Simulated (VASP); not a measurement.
# CdTe in VASP: further runs

Runs on CdTe. Level: PBE+D3(BJ). Tasks: single point.

Program: VASP 6.6.1. These are calculated values, not measurements. Logs are shortened: lines on timing, memory, paths and dates and some standing lists are left out, and cuts for length are marked.

### 1 The cell of the first run

The cell holds a slab with vacuum, 4 atoms: a = 4.680 Å, b = 4.680 Å, c = 18.560 Å, α = 90.00°, β = 90.00°, γ = 120.00°.

### 2 Single point, PBE+D3(BJ) (layers slid over each other)

INCAR

```
ALGO = Normal ; DIPOL = 0.5 0.5 0.386
EDIFF = 1E-6 ; ENCUT = 400
GGA = PE ; GGA_COMPAT = F
IDIPOL = 3 ; ISIF = 2
ISMEAR = 0 ; IVDW = 12
LASPH = T ; LCHARG = F
LDIPOL = T ; LREAL = F
LWAVE = F ; NBANDS = 26
NELM = 120 ; NELMDL = -8
PREC = Accurate ; SIGMA = 0.05
```

KPOINTS

```
k-points
0
Gamma
  6 6 1
```

POSCAR

```
CdTe
1.0
    4.6795476115      0.0000000000      0.0000000000
   -2.3397738057      4.0526071098      0.0000000000
    0.0000000000      0.0000000000     18.5598975116
Cd Te
2 2
Direct
    0.3333333333      0.6666666667      0.2710116666
    0.7777777778      0.5555555556      0.5285534312
    0.6666666667      0.3333333333      0.2424582354
    0.4444444444      0.8888888889      0.5000000000
```

Potentials or basis: VASP PAW PBE potentials, release 64 (Cd, Te).

Command:

```bash
$ cat potpaw_PBE.64/Cd/POTCAR potpaw_PBE.64/Te/POTCAR > POTCAR
$ mpirun -np 1 vasp_std > vasp.out
```

OUTCAR:

```text
EDIFF = 1E-6
   ENCUT = 400
   GGA = PE
   ISIF = 2
   ISMEAR = 0
   IVDW = 12
   LASPH = T
   LREAL = F
   NELM = 120
   NELMDL = -8
   PREC = Accurate
 IVDW          = 12

 ion  position               nearest neighbor table
   1  0.333  0.667  0.271-   3 2.75   3 2.75   3 2.75
   2  0.778  0.556  0.529-   4 2.75   4 2.75   4 2.75
   3  0.667  0.333  0.242-   1 2.75   1 2.75   1 2.75
   4  0.444  0.889  0.500-   2 2.75   2 2.75   2 2.75

  LATTYP: Found a hexagonal cell.
 ALAT       =     4.6795476115
 C/A-ratio  =     3.9661734536

  Lattice vectors:

 A1 = (   4.6795476115,   0.0000000000,   0.0000000000)
 A2 = (  -2.3397738057,   4.0526071098,   0.0000000000)
 A3 = (   0.0000000000,   0.0000000000,  18.5598975116)

Analysis of symmetry for initial positions (statically):
=====================================================================
 Subroutine PRICEL returns:
 Original cell was already a primitive cell.

 Routine SETGRP: Setting up the symmetry group for a
 hexagonal supercell.

 Subroutine GETGRP returns: Found  2 space group operations
 (whereof  2 operations were pure point group operations)
 out of a pool of 24 trial point group operations.

The static configuration has the point symmetry C_1h.

Analysis of symmetry for dynamics (positions and initial velocities):
=====================================================================
 Subroutine PRICEL returns:
 Original cell was already a primitive cell.

 Routine SETGRP: Setting up the symmetry group for a
 hexagonal supercell.

 Subroutine GETGRP returns: Found  2 space group operations
 (whereof  2 operations were pure point group operations)
 out of a pool of 24 trial point group operations.

The dynamic configuration has the point symmetry C_1h.

 Subroutine INISYM returns: Found  2 space group operations
 (whereof  2 operations are pure point group operations),
 and found     1 'primitive' translations

----------------------------------------------------------------------------------------

                                     Primitive cell

  volume of cell :     351.9767

  direct lattice vectors                    reciprocal lattice vectors
     4.679547612  0.000000000  0.000000000     0.213695870  0.123377368  0.000000000
    -2.339773806  4.052607110  0.000000000     0.000000000  0.246754737  0.000000000
     0.000000000  0.000000000 18.559897512     0.000000000  0.000000000  0.053879608

  length of vectors
     4.679547612  4.679547611 18.559897512     0.246754737  0.246754737  0.053879608

  position of ions in fractional coordinates (direct lattice)
     0.333333333  0.666666667  0.271011667
     0.777777778  0.555555556  0.528553431
     0.666666667  0.333333333  0.242458235
     0.444444444  0.888888889  0.500000000

  ion indices of the primitive-cell ions
   primitive index   ion index
                 1           1
                 2           2
                 3           3
                 4           4

----------------------------------------------------------------------------------------

 KPOINTS: k-points

Automatic generation of k-mesh.
 Grid dimensions read from file:
 generate k-points for:    6    6    1

 Generating k-lattice:

  Cartesian coordinates                     Fractional coordinates (reciprocal lattice)
     0.035615978  0.020562895  0.000000000     0.166666667  0.000000000  0.000000000
     0.000000000  0.041125789  0.000000000     0.000000000  0.166666667  0.000000000
     0.000000000  0.000000000  0.053879608     0.000000000  0.000000000  1.000000000

  Length of vectors
     0.041125789  0.041125789  0.053879608

  Shift w.r.t. Gamma in fractional coordinates (k-lattice)
     0.000000000  0.000000000  0.000000000

 Subroutine IBZKPT returns following result:
 ===========================================

 Found     13 irreducible k-points:

 Following reciprocal coordinates:
            Coordinates               Weight
  0.000000  0.000000  0.000000      1.000000
  0.166667  0.000000  0.000000      4.000000
  0.000000  0.166667  0.000000      2.000000
  0.333333  0.000000  0.000000      4.000000
  0.000000  0.333333  0.000000      2.000000
  0.500000  0.000000  0.000000      2.000000
  0.000000  0.500000  0.000000      1.000000
  0.166667  0.166667  0.000000      4.000000
 -0.333333  0.166667  0.000000      2.000000
  0.333333  0.166667  0.000000      4.000000
 -0.166667  0.500000  0.000000      4.000000
  0.500000  0.333333  0.000000      4.000000
  0.333333  0.333333  0.000000      2.000000
   k-points           NKPTS =     13   k-points in BZ     NKDIM =     13   number of bands    NBANDS=     26
   number of dos      NEDOS =    301   number of ions     NIONS =      4
   total plane-waves  NPLWV = 129024
   dimension x,y,z NGX =    32 NGY =   32 NGZ =  126
   dimension x,y,z NGXF=    64 NGYF=   64 NGZF=  252
   ions per type =               2   2
   NGX,Y,Z   is equivalent  to a cutoff of  11.37, 11.37, 11.29 a.u.
[... 104 lines left out ...]
      4     -10.8911      2.00000
      5     -10.7749      2.00000
      6     -10.7439      2.00000
[... 18 lines left out ...]
     25       3.8746      0.00000
     26       4.1906      0.00000

 k-point     5 :       0.0000    0.3333    0.0000
  band No.  band energies     occupation
      1     -13.1529      2.00000
      2     -12.2650      2.00000
      3     -10.9180      2.00000
      4     -10.8912      2.00000
      5     -10.7758      2.00000
      6     -10.7427      2.00000
[... 18 lines left out ...]
     25       3.8796      0.00000
     26       4.3581      0.00000

 k-point     6 :       0.5000    0.0000    0.0000
  band No.  band energies     occupation
      1     -13.0851      2.00000
      2     -12.1968      2.00000
      3     -10.8877      2.00000
      4     -10.8509      2.00000
      5     -10.7771      2.00000
      6     -10.7411      2.00000
[... 18 lines left out ...]
     25       4.6559      0.00000
     26       4.7451      0.00000

 k-point     7 :       0.0000    0.5000    0.0000
  band No.  band energies     occupation
      1     -13.0849      2.00000
      2     -12.1971      2.00000
      3     -10.8884      2.00000
      4     -10.8514      2.00000
      5     -10.7778      2.00000
      6     -10.7399      2.00000
[... 18 lines left out ...]
     25       4.5088      0.00000
     26       4.8596      0.00000

 k-point     8 :       0.1667    0.1667    0.0000
  band No.  band energies     occupation
      1     -13.1877      2.00000
      2     -12.2995      2.00000
      3     -10.9426      2.00000
      4     -10.9056      2.00000
      5     -10.7715      2.00000
      6     -10.7451      2.00000
[... 18 lines left out ...]
     25       3.0807      0.00000
     26       3.8558      0.00000

 k-point     9 :      -0.3333    0.1667    0.0000
  band No.  band energies     occupation
      1     -13.1878      2.00000
      2     -12.2994      2.00000
      3     -10.9432      2.00000
      4     -10.9045      2.00000
      5     -10.7705      2.00000
      6     -10.7463      2.00000
[... 18 lines left out ...]
     25       3.1420      0.00000
     26       3.8753      0.00000

 k-point    10 :       0.3333    0.1667    0.0000
  band No.  band energies     occupation
      1     -13.0852      2.00000
      2     -12.1971      2.00000
      3     -10.8935      2.00000
      4     -10.8514      2.00000
      5     -10.7794      2.00000
      6     -10.7471      2.00000
[... 18 lines left out ...]
     25       3.8909      0.00000
     26       4.3458      0.00000

 k-point    11 :      -0.1667    0.5000    0.0000
  band No.  band energies     occupation
      1     -13.0851      2.00000
      2     -12.1972      2.00000
      3     -10.8939      2.00000
      4     -10.8516      2.00000
      5     -10.7798      2.00000
      6     -10.7464      2.00000
[... 18 lines left out ...]
     25       3.9141      0.00000
     26       4.3049      0.00000

 k-point    12 :       0.5000    0.3333    0.0000
  band No.  band energies     occupation
      1     -13.0853      2.00000
      2     -12.1970      2.00000
      3     -10.8941      2.00000
      4     -10.8505      2.00000
      5     -10.7789      2.00000
      6     -10.7477      2.00000
[... 18 lines left out ...]
     25       4.0006      0.00000
     26       4.2685      0.00000

 k-point    13 :       0.3333    0.3333    0.0000
  band No.  band energies     occupation
      1     -13.0523      2.00000
      2     -12.1642      2.00000
      3     -10.8726      2.00000
      4     -10.8451      2.00000
      5     -10.7790      2.00000
      6     -10.7572      2.00000
[... 18 lines left out ...]
     25       3.8129      0.00000
     26       4.4257      0.00000

------------------------ aborting loop because EDIFF is reached ----------------------------------------

 vacuum level on the upper side and lower side of the slab       (xc-potential included)        -0.998         0.575

 Edisp (eV)   -0.77446

 E8    (eV) :    -0.3553

  FORCE on cell =-STRESS in cart. coord.  units (eV):
  Direction    XX          YY          ZZ          XY          YZ          ZX
  --------------------------------------------------------------------------------------
  -------------------------------------------------------------------------------------
  Total      -0.22216    -0.16138    -0.97559    -0.00000    -0.14180    -0.00000
  in kB      -1.01128    -0.73458    -4.44081    -0.00000    -0.64545    -0.00000
  external pressure =       -2.06 kB  Pullay stress =        0.00 kB

 VOLUME and BASIS-vectors are now :
 -----------------------------------------------------------------------------
  energy-cutoff  :      400.00
  volume of cell :      351.98
      direct lattice vectors                 reciprocal lattice vectors
     4.679547612  0.000000000  0.000000000     0.213695870  0.123377368  0.000000000
    -2.339773806  4.052607110  0.000000000     0.000000000  0.246754737  0.000000000
     0.000000000  0.000000000 18.559897512     0.000000000  0.000000000  0.053879608

 POSITION                                       TOTAL-FORCE (eV/Angst)
 -----------------------------------------------------------------------------------
     -0.00000      2.70174      5.02995         0.000000      0.010702      0.133134
      2.33977      2.25145      9.80990         0.000000      0.004626     -0.046452
      2.33977      1.35087      4.50000         0.000000      0.020837      0.023520
     -0.00000      3.60232      9.27995        -0.000000     -0.036165     -0.110202
 -----------------------------------------------------------------------------------
    total drift:                                0.000000     -0.000202      0.000760

  FREE ENERGIE OF THE ION-ELECTRON SYSTEM (eV)
  ---------------------------------------------------
  free  energy   TOTEN  =        -9.4261495777 eV

  energy  without entropy=       -9.4261495777  energy(sigma->0) =       -9.42614958

 vacuum level on the upper side and lower side of the slab         1.819         3.447
```

Wall time 1.9 min (1 thread of Intel Xeon 8481C, shared host); peak memory 0.38 GiB.

What came out:

- Free energy: -9.4261 eV
- Largest force: 0.134 eV/Å
- Band gap on the k mesh: 0.44 eV
- Dispersion energy per atom: -0.194 eV

Forces on the atoms (eV/Å):
```
Cd   0.000  0.011  0.133
Cd   0.000  0.005 -0.046
Te   0.000  0.021  0.024
Te   0.000 -0.036 -0.110
```

Levels at points of the mesh, in eV from the valence-band top:
| k point | band 16 | band 17 | band 18 | band 19 | band 20 | band 21 |
| --- | --- | --- | --- | --- | --- | --- |
| (0.00, 0.00, 0.00) | -0.88 | 0.00 | 0.00 | 0.44 | 1.29 | 3.21 |
| (0.50, 0.00, 0.00) | -1.31 | -1.08 | -0.31 | 1.63 | 2.59 | 2.70 |
| (0.00, 0.50, 0.00) | -1.27 | -1.08 | -0.37 | 1.67 | 2.51 | 2.76 |

Caveat: the cell differs from its parent crystal (layers slid over each other); semilocal functionals underestimate gaps, and a narrow one can read as zero; spin-orbit coupling is left out, which moves the levels of the heavy elements.

### 3 Single point, PBE+D3(BJ) (layers slid over each other)

INCAR

```
PREC     = Accurate       # precision mode
ENCUT    = 400            # plane-wave cutoff, eV
EDIFF    = 1E-6           # SCF threshold, eV
ISMEAR   = 0              # smearing method
SIGMA    = 0.05           # smearing width, eV
LREAL    = False          # projectors in reciprocal space
LASPH    = True           # aspherical terms in the spheres
NELM     = 120            # most SCF steps
ALGO     = Normal         # electronic algorithm
ISIF     = 2              # what is computed and relaxed
LWAVE    = False          # write WAVECAR
LCHARG   = True           # write CHGCAR
LDIPOL   = True         
IDIPOL   = 3            
DIPOL    = 0.5 0.5 0.386
GGA      = PE             # functional
IVDW     = 12             # dispersion correction
LELF     = True           # ELF
LVHAR    = True         
LVACPOTAV= True         
NBANDS   = 26             # bands
GGA_COMPAT= False        
NELMDL   = -8
```

KPOINTS

```
regular mesh
0
Gamma
  6 6 1
```

POSCAR

```
CdTe
1.0
    4.6795476115      0.0000000000      0.0000000000
   -2.3397738057      4.0526071098      0.0000000000
    0.0000000000      0.0000000000     18.5598975116
Cd Te
2 2
Direct
    0.3333333333      0.6666666667      0.2710116666
    1.1111111111      1.2222222222      0.5285534312
    0.6666666667      0.3333333333      0.2424582354
    0.7777777778      1.5555555556      0.5000000000
```

Potentials or basis: VASP PAW PBE potentials, release 64 (Cd, Te).

Command:

```bash
$ cat potpaw_PBE.64/Cd/POTCAR potpaw_PBE.64/Te/POTCAR > POTCAR
$ mpirun -np 1 vasp_std > vasp.out
```

Run time: 2.4 min. Hardware: 1 thread of Intel Xeon 8481C, shared host; peak memory 0.39 GiB.

It converged, with:

| Quantity | Value |
| --- | --- |
| Free energy | -9.3903 eV |
| Largest force | 0.088 eV/Å |
| Band gap on the k mesh | 0.59 eV |
| Dispersion energy per atom | -0.194 eV |

Forces in eV/Å, atoms in the order of the input:
```
Cd   0.000  0.005  0.085
Cd   0.000 -0.013 -0.008
Te   0.000 -0.022  0.007
Te   0.000  0.029 -0.083
```

Levels at points of the mesh, in eV from the valence-band top:
```
           k point  band 14  band 15  band 16  band 17  band 18  band 19  band 20  band 21  band 22  band 23
(0.00, 0.00, 0.00)    -1.26    -0.71    -0.71     0.00     0.00     0.59     1.30     3.41     4.63     4.66
(0.50, 0.00, 0.00)    -3.69    -1.79    -1.13    -1.06    -0.30     1.80     2.52     2.84     3.71     5.54
(0.00, 0.50, 0.00)    -3.69    -1.80    -1.12    -1.08    -0.28     1.77     2.56     2.90     3.66     5.53
```

Caveat: the cell differs from its parent crystal (layers slid over each other); semilocal functionals underestimate gaps, and a narrow one can read as zero; spin-orbit coupling is left out, which moves the levels of the heavy elements.

### 4 Single point, PBE+D3(BJ) (layers slid over each other)

INCAR

```
PREC = Accurate
ENCUT = 400
EDIFF = 1E-6
ISMEAR = 0
SIGMA = 0.05
LREAL = False
LASPH = True
NELM = 120
ALGO = Normal
ISIF = 2
LWAVE = False
LCHARG = True
LDIPOL = True
IDIPOL = 3
DIPOL = 0.5 0.5 0.386
GGA = PE
IVDW = 12
LELF = True
LVHAR = True
LVACPOTAV = True
NBANDS = 26
GGA_COMPAT = False
NELMDL = -8
```

KPOINTS is that of step 3.

POSCAR

```
CdTe
1.0
    4.6795476115      0.0000000000      0.0000000000
   -2.3397738057      4.0526071098      0.0000000000
    0.0000000000      0.0000000000     18.5598975116
Cd Te
2 2
Direct
    0.3333333333      0.6666666667      0.2710116666
    0.8888888889      0.4444444444      0.5285534312
    0.6666666667      0.3333333333      0.2424582354
    0.5555555556      0.7777777778      0.5000000000
```

Command:

```bash
$ cat potpaw_PBE.64/Cd/POTCAR potpaw_PBE.64/Te/POTCAR > POTCAR
$ mpirun -np 1 vasp_std > vasp.out
```

Run time: 2.7 min. Hardware: 1 thread of Intel Xeon 8481C, shared host; peak memory 0.39 GiB.

Results (log left out):

| Property | Result |
| --- | --- |
| Free energy | -9.4284 eV |
| Largest force | 0.135 eV/Å |
| Band gap on the k mesh | 0.44 eV |
| Dispersion energy per atom | -0.194 eV |

Forces in eV/Å, atoms in the order of the input:
```
Cd   0.014  0.008  0.134
Cd  -0.004 -0.002 -0.048
Te   0.007  0.004  0.028
Te  -0.017 -0.010 -0.114
```

Levels at points of the mesh, in eV from the valence-band top:
```
           k point  band 16  band 17  band 18  band 19  band 20  band 21
(0.00, 0.00, 0.00)    -0.89     0.00     0.00     0.44     1.29     3.21
(0.50, 0.00, 0.00)    -1.31    -1.08    -0.31     1.62     2.49     2.78
(0.00, 0.50, 0.00)    -1.28    -1.08    -0.36     1.66     2.51     2.77
```

Caveat: the cell differs from its parent crystal (layers slid over each other); semilocal functionals underestimate gaps, and a narrow one can read as zero; spin-orbit coupling is left out, which moves the levels of the heavy elements.

### 5 Single point, PBE+D3(BJ) (layers slid over each other)

INCAR

```
  PREC = Accurate
  ENCUT = 400
  EDIFF = 1E-6
  ISMEAR = 0
  SIGMA = 0.05
  LREAL = False
  LASPH = True
  NELM = 120
  ALGO = Normal
  ISIF = 2
  LWAVE = False
  LCHARG = True
  LDIPOL = True
  IDIPOL = 3
  DIPOL = 0.5 0.5 0.386
  GGA = PE
  IVDW = 12
  LELF = True
  LVHAR = True
  LVACPOTAV = True
  NBANDS = 26
  GGA_COMPAT = False
  NELMDL = -8
```

KPOINTS is that of step 4.

POSCAR

```
CdTe
1.0
    4.6795476115      0.0000000000      0.0000000000
   -2.3397738057      4.0526071098      0.0000000000
    0.0000000000      0.0000000000     18.5598975116
Cd Te
2 2
Direct
    0.3333333333      0.6666666667      0.2710116666
    1.1111111111      0.5555555556      0.5285534312
    0.6666666667      0.3333333333      0.2424582354
    0.7777777778      0.8888888889      0.5000000000
```

Command:

```bash
$ cat potpaw_PBE.64/Cd/POTCAR potpaw_PBE.64/Te/POTCAR > POTCAR
$ mpirun -np 1 vasp_std > vasp.out
```

Wall time 3 min (1 thread of Intel Xeon 8481C, shared host); peak memory 0.38 GiB.

The run converged. Its results:

```yaml
Free_energy: -9.4081 eV
Largest_force: 0.109 eV/Å
Band_gap_on_the_k_mesh: 0.54 eV
Dispersion_energy_per_atom: -0.194 eV
```

Forces on the atoms (eV/Å):
```
Cd   0.014  0.008  0.098
Cd  -0.007 -0.004 -0.023
Te   0.000  0.000  0.033
Te  -0.006 -0.004 -0.109
```

Levels at points of the mesh, in eV from the valence-band top:
```csv
k point,band 14,band 15,band 16,band 17,band 18,band 19,band 20,band 21,band 22,band 23
"(0.00, 0.00, 0.00)",-1.28,-0.77,-0.76,0.00,0.00,0.54,1.30,3.34,4.60,4.62
"(0.50, 0.00, 0.00)",-3.69,-1.84,-1.15,-1.08,-0.32,1.77,2.39,2.92,3.72,5.47
"(0.00, 0.50, 0.00)",-3.69,-1.85,-1.15,-1.06,-0.36,1.79,2.40,2.94,3.68,5.52
```

Caveat: the cell differs from its parent crystal (layers slid over each other); semilocal functionals underestimate gaps, and a narrow one can read as zero; spin-orbit coupling is left out, which moves the levels of the heavy elements.

### 6 The runs side by side

| cell | gap on the mesh (eV) | largest force (eV/Å) |
| --- | --- | --- |
| as given, atomic positions A | 0.44 | 0.13 |
| as given, atomic positions B | 0.59 | 0.09 |
| as given, atomic positions C | 0.44 | 0.13 |
| as given, atomic positions D | 0.54 | 0.11 |

Alike in all rows: task single point; level PBE+D3(BJ); potentials or basis VASP PAW PBE potentials, release 64 (Cd, Te); no spin polarisation; k mesh 6 × 6 × 1; cutoff (eV) 400; smearing gaussian 0.05 eV.

Caveats: semilocal functionals underestimate gaps, and a narrow one can read as zero; spin-orbit coupling is left out, which moves the levels of the heavy elements.

Total energies depend on the potentials used, so only differences within one code and one set of settings carry meaning.
